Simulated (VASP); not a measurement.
# Sn3PdO8 (Cmmm) in VASP: single point with PBEsol+U

Aim: the single point of Sn3PdO8 with PBEsol+U.

Program: VASP 6.6.1. These are calculated values, not measurements. Logs are shortened: lines on timing, memory, paths and dates and some standing lists are left out, and cuts for length are marked.

## Step 1: The cell of the first run

It takes space group Cmmm (No. 65, orthorhombic). Conventional cell: a = 6.700 Å, b = 6.700 Å, c = 6.373 Å, α = 90.00°, β = 90.00°, γ = 90.00°. Pd (site symmetry mmm) has 6 O at 2.01 Å within 2.7 Å. Within 2.7 Å of Sn (site symmetry mmm) lie 6 O at 2.07 Å. Within 2.7 Å of Sn (site symmetry mm2) lie 6 O at 2.06 to 2.08 Å. O (site symmetry m2m) has 1 Pd at 2.01 Å and 2 Sn at 2.06 Å and 1 O at 2.68 Å within 2.7 Å. Within 2.7 Å of O (site symmetry m2m) lie 3 Sn at 2.06 to 2.07 Å and 1 O at 2.57 Å. Within 2.7 Å of O (site symmetry m) lie 1 Pd at 2.01 Å and 2 Sn at 2.07 to 2.08 Å and 1 O at 2.54 Å.

## Step 2: Single point, PBEsol+U, collinear spin

Contents of INCAR:

```
PREC     = Accurate       # precision mode
ENCUT    = 520            # plane-wave cutoff, eV
EDIFF    = 1E-7           # SCF threshold, eV
ISMEAR   = 0              # smearing method
SIGMA    = 0.05           # smearing width, eV
LREAL    = False          # projectors in reciprocal space
LASPH    = True           # aspherical terms in the spheres
NELM     = 150            # most SCF steps
ALGO     = Normal         # electronic algorithm
ISIF     = 2              # what is computed and relaxed
LWAVE    = False          # write WAVECAR
LCHARG   = False          # write CHGCAR
ISPIN    = 2              # spin polarisation
MAGMOM   = 4 0 0 0 0 0 0 0 0 0 0 0 # initial moments
LORBIT   = 11             # projections on sites
LMAXMIX  = 4              # l up to which the mixer works
LDAU     = True           # DFT+U
LDAUTYPE = 2            
LDAUL    = 2 -1 -1        # shell
LDAUU    = 2 0 0          # U, eV
LDAUJ    = 0 0 0        
LDAUPRINT= 1            
GGA      = PS             # functional
NBANDS   = 66             # bands
```

Contents of KPOINTS:

```
regular mesh
0
Gamma
  4 4 3
```

Contents of POSCAR:

```
Sn3PdO8
1.0
    4.7373500000      0.0000000000      0.0000000000
    0.0000000000      4.7373500000      0.0000000000
    0.0000000000      0.0000000000      6.3728000000
Pd Sn O
1 3 8
Direct
    0.0000000000      0.0000000000      1.0000000000
    0.0000000000      0.0000000000      0.5000000000
    0.5000000000      0.5000000000      0.2463965786
    0.5000000000      0.5000000000      0.7536034214
    0.3002803001      0.3002803001      1.0000000000
    0.3083640033      0.3083640033      0.5000000000
    0.1897046375      0.8102953625      0.2440860549
    0.1897046375      0.8102953625      0.7559139451
    0.6997196999      0.6997196999      1.0000000000
    0.6916359967      0.6916359967      0.5000000000
    0.8102953625      0.1897046375      0.2440860549
    0.8102953625      0.1897046375      0.7559139451
```

Potentials or basis: VASP PAW PBE potentials, release 64 (Pd, Sn_d, O).

Launch:

```
> cat potpaw_PBE.64/Pd/POTCAR potpaw_PBE.64/Sn_d/POTCAR potpaw_PBE.64/O/POTCAR > POTCAR
> mpirun -np 1 vasp_std > vasp.out
```

OUTCAR:

```text
PREC = Accurate
   ENCUT = 520
   EDIFF = 1E-7
   ISMEAR = 0
   LREAL = False
   LASPH = True
   NELM = 150
   ISIF = 2
   ISPIN = 2
   LORBIT = 11
   GGA = PS

 ion  position               nearest neighbor table
   1  0.000  0.000  0.000-   7 2.01   8 2.01  11 2.01  12 2.01   5 2.01   9 2.01   2 3.19   2 3.19

   2  0.000  0.000  0.500-   6 2.07  10 2.07   8 2.07   7 2.07  11 2.07  12 2.07   1 3.19   1 3.19
                             4 3.72   3 3.72   3 3.72   4 3.72   3 3.72   4 3.72   3 3.72   4 3.72
   3  0.500  0.500  0.246-   5 2.06   9 2.06   6 2.06  10 2.06   7 2.08  11 2.08   4 3.14   4 3.23
                             2 3.72   2 3.72   2 3.72   2 3.72
   4  0.500  0.500  0.754-   5 2.06   9 2.06   6 2.06  10 2.06   8 2.08  12 2.08   3 3.14   3 3.23
                             2 3.72   2 3.72   2 3.72   2 3.72
   5  0.300  0.300  0.000-   1 2.01   3 2.06   4 2.06
   6  0.308  0.308  0.500-   3 2.06   4 2.06   2 2.07
   7  0.190  0.810  0.244-   1 2.01   2 2.07   3 2.08
   8  0.190  0.810  0.756-   1 2.01   2 2.07   4 2.08
   9  0.700  0.700  0.000-   1 2.01   3 2.06   4 2.06
  10  0.692  0.692  0.500-   3 2.06   4 2.06   2 2.07
  11  0.810  0.190  0.244-   1 2.01   2 2.07   3 2.08
  12  0.810  0.190  0.756-   1 2.01   2 2.07   4 2.08

  LATTYP: Found a simple tetragonal cell.
 ALAT       =     4.7373500000
 C/A-ratio  =     1.3452246509

  Lattice vectors:

 A1 = (   4.7373500000,   0.0000000000,   0.0000000000)
 A2 = (   0.0000000000,   4.7373500000,   0.0000000000)
 A3 = (   0.0000000000,   0.0000000000,   6.3728000000)

Analysis of symmetry for initial positions (statically):
=====================================================================
 Subroutine PRICEL returns:
 Original cell was already a primitive cell.

 Routine SETGRP: Setting up the symmetry group for a
 simple tetragonal supercell.

 Subroutine GETGRP returns: Found  8 space group operations
 (whereof  8 operations were pure point group operations)
 out of a pool of 16 trial point group operations.

The static configuration has the point symmetry D_2h.

Analysis of symmetry for dynamics (positions and initial velocities):
=====================================================================
 Subroutine PRICEL returns:
 Original cell was already a primitive cell.

 Routine SETGRP: Setting up the symmetry group for a
[... 222 lines left out ...]
 fundamental gap:      0.5930569855
 Fermi energy:         5.7885866607

 spin component 1

 k-point     1 :       0.0000    0.0000    0.0000
  band No.  band energies     occupation
      1     -15.5171      1.00000
      2     -15.4444      1.00000
      3     -15.0137      1.00000
      4     -14.9168      1.00000
      5     -14.8481      1.00000
      6     -14.6456      1.00000
[... 899 lines left out ...]
     61      15.7211      0.00000
     62      15.8297      0.00000
 Fermi energy:         5.7885866607

 spin component 2

 k-point     1 :       0.0000    0.0000    0.0000
  band No.  band energies     occupation
      1     -15.5171      1.00000
      2     -15.4444      1.00000
      3     -15.0137      1.00000
      4     -14.9168      1.00000
      5     -14.8481      1.00000
      6     -14.6456      1.00000
[... 899 lines left out ...]
     61      15.7211      0.00000
     62      15.8297      0.00000
 [bands above 62 left out]

------------------------ aborting loop because EDIFF is reached ----------------------------------------

  FORCE on cell =-STRESS in cart. coord.  units (eV):
  Direction    XX          YY          ZZ          XY          YZ          ZX
  --------------------------------------------------------------------------------------
  -------------------------------------------------------------------------------------
  Total       -2.6370310     -2.6370310     -1.3590275     -0.8928234      0.0000000      0.0000000
  in kB      -29.5409586    -29.5409586    -15.2243090    -10.0017251      0.0000000      0.0000000
  external PRESSURE =     -24.7687420 kB  Pullay stress =       0.0000000 kB

 VOLUME and BASIS-vectors are now :
 -----------------------------------------------------------------------------
  energy-cutoff  :      520.00
  volume of cell :      143.02
      direct lattice vectors                 reciprocal lattice vectors
     4.737350000  0.000000000  0.000000000     0.211088478  0.000000000  0.000000000
     0.000000000  4.737350000  0.000000000     0.000000000  0.211088478  0.000000000
     0.000000000  0.000000000  6.372800000     0.000000000  0.000000000  0.156916897

 POSITION                                       TOTAL-FORCE (eV/Angst)
 -----------------------------------------------------------------------------------
      0.00000      0.00000      0.00000         0.000000      0.000000      0.000000
      0.00000      0.00000      3.18640         0.000000      0.000000      0.000000
      2.36868      2.36868      1.57024         0.000000      0.000000      0.004424
      2.36868      2.36868      4.80256         0.000000      0.000000     -0.004424
      1.42253      1.42253      0.00000        -0.159096     -0.159096      0.000000
      1.46083      1.46083      3.18640        -0.006088     -0.006088      0.000000
      0.89870      3.83865      1.55551        -0.079233      0.079233     -0.162056
      0.89870      3.83865      4.81729        -0.079233      0.079233      0.162056
      3.31482      3.31482      0.00000         0.159096      0.159096     -0.000000
      3.27652      3.27652      3.18640         0.006088      0.006088      0.000000
      3.83865      0.89870      1.55551         0.079233     -0.079233     -0.162056
      3.83865      0.89870      4.81729         0.079233     -0.079233      0.162056
 -----------------------------------------------------------------------------------
    total drift:                                0.000000      0.000000      0.000000

  FREE ENERGIE OF THE ION-ELECTRON SYSTEM (eV)
  ---------------------------------------------------
  free  energy   TOTEN  =       -75.6780971975 eV

  energy  without entropy=      -75.6780971975  energy(sigma->0) =      -75.67809720

 total charge

# of ion       s       p       d       tot
------------------------------------------
    1        0.475   0.810   8.250   9.535
    2        0.900   1.079  10.366  12.345
    3        0.892   1.085  10.363  12.340
    4        0.892   1.085  10.363  12.340
    5        1.554   3.435   0.000   4.989
    6        1.559   3.478   0.000   5.037
    7        1.557   3.432   0.000   4.989
    8        1.557   3.432   0.000   4.989
    9        1.554   3.435   0.000   4.989
   10        1.559   3.478   0.000   5.037
   11        1.557   3.432   0.000   4.989
   12        1.557   3.432   0.000   4.989
--------------------------------------------------
tot         15.616  31.612  39.341  86.570

 magnetization (x)

# of ion       s       p       d       tot
------------------------------------------
    1       -0.000  -0.000   0.000  -0.000
    2        0.000   0.000   0.000   0.000
    3        0.000  -0.000   0.000   0.000
    4        0.000  -0.000   0.000   0.000
    5        0.000   0.000   0.000   0.000
    6       -0.000  -0.000   0.000  -0.000
    7        0.000   0.000   0.000   0.000
    8        0.000   0.000   0.000   0.000
    9        0.000   0.000   0.000   0.000
   10       -0.000  -0.000   0.000  -0.000
   11        0.000   0.000   0.000   0.000
   12        0.000   0.000   0.000   0.000
--------------------------------------------------
tot          0.000   0.000   0.000   0.000
```

stdout:

```text
POSCAR found type information on POSCAR PdSnO
 POSCAR found :  3 types and      12 ions
 scaLAPACK will be used
 -----------------------------------------------------------------------------
|                                                                             |
|                                                                             |
|     You enforced a specific xc type in the INCAR file but a different       |
|     I HOPE YOU KNOW WHAT YOU ARE DOING!                                     |
|                                                                             |
 -----------------------------------------------------------------------------

 LDA part: xc-table for (Slater+PW92), standard interpolation
 POSCAR, INCAR and KPOINTS ok, starting setup
 FFT: planning ... GRIDC
 FFT: planning ... GRID_SOFT
 FFT: planning ... GRID
 WAVECAR not read
 entering main loop
```

It took 4.2 min on 1 thread of Intel Xeon Platinum 8259CL at 2.50GHz (Skylake/Cascade Lake), shared host; peak memory 0.4 GiB.

What came out:

| Item | Value |
| --- | --- |
| Free energy | -75.6781 eV |
| Pressure | -2.5 GPa |
| Largest force | 0.225 eV/Å |
| Band gap on the k mesh | 0.59 eV (least direct gap 0.61 eV) |
| Net moment | 0.00 μB per cell |
| Valence electrons inside the program's atomic spheres | Pd 9.54; Sn 12.35, 12.34 (each value once); O 4.99, 5.04 (each value once) |

Forces in eV/Å, atoms in the order of the input:
```
Pd   0.000  0.000  0.000
Sn   0.000  0.000  0.000
Sn   0.000  0.000  0.004
Sn   0.000  0.000 -0.004
O   -0.159 -0.159  0.000
O   -0.006 -0.006  0.000
O   -0.079  0.079 -0.162
O   -0.079  0.079  0.162
O    0.159  0.159  0.000
O    0.006  0.006  0.000
O    0.079 -0.079 -0.162
O    0.079 -0.079  0.162
```

Stress tensor (GPa, compression positive):
```
-2.95 -1.00  0.00
-1.00 -2.95  0.00
 0.00  0.00 -1.52
```

Levels at points of the mesh, in eV from the valence-band top:
Spin up:
```
           k point  band 46  band 47  band 48  band 49  band 50  band 51  band 52  band 53  band 54  band 55
(0.00, 0.00, 0.00)    -0.90    -0.89    -0.77    -0.25    -0.13     1.21     1.81     1.99     5.72     5.92
(0.50, 0.00, 0.00)    -1.01    -0.77    -0.69    -0.64    -0.63     2.02     2.18     4.16     4.85     6.12
(0.50, 0.50, 0.00)    -1.08    -0.92    -0.91    -0.56    -0.01     0.59     1.95     4.63     4.74     4.92
```
Spin down:
```csv
k point,band 47,band 48,band 49,band 50,band 51,band 52,band 53,band 54
"(0.00, 0.00, 0.00)",-0.89,-0.77,-0.25,-0.13,1.21,1.81,1.99,5.72
"(0.50, 0.00, 0.00)",-0.77,-0.69,-0.64,-0.63,2.02,2.18,4.16,4.85
"(0.50, 0.50, 0.00)",-0.92,-0.91,-0.56,-0.01,0.59,1.95,4.63,4.74
```

Eigenvalues of the final occupation matrices:
```
    site  spin  trace               eigenvalues
site 1 d     1   4.15  0.60 0.62 0.97 0.98 0.98
site 1 d     2   4.15  0.60 0.62 0.97 0.98 0.98
```

Caveat: the PAW data sets were made with another functional, which shifts forces and pressure a little; spin-orbit coupling is left out, which moves the levels of the heavy elements.
